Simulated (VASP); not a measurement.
Fe:

```xyz
2
Lattice="-1.4327 1.4327 1.4327 2.8654 -2.8654 2.8654 1.4327 1.4327 -1.4327" Properties=species:S:1:pos:R:3 pbc="T T T"
Fe    0.0000    0.0000    0.0000
Fe    1.4327   -1.4327    1.4327
```

Program: VASP 6.6.1. Alike in all runs: task single point; level r2SCAN; potentials or basis VASP PAW PBE potentials, release 64 (Fe); cell as given; k mesh 12 × 6 × 12; cutoff (eV) 660; smearing fermi-dirac 0.05 eV.

Problem. Order these runs on this cell by their pressure, lowest first.
A. spin collinear, ferromagnetic start
B. spin collinear, antiferromagnetic start
C. spin off

Solution. C (-30.9 GPa), B (-2.0 GPa), A (1.1 GPa).

Caveats: the PAW data sets were made with another functional, which shifts forces and pressure a little; the antiferromagnetic order is the one typed at the start, and another may lie lower (at least some runs); the cell stands under tension (at least some runs).

Run times: 3 timed runs behind this (r2SCAN single point; inputs of 2 atoms) took 9.8 to 28 min of wall time each, on one MPI rank of virtual AMD Turin. Launch command: `mpirun -np 1 vasp_std > vasp.out`. The hosts were shared, so the times are rough.
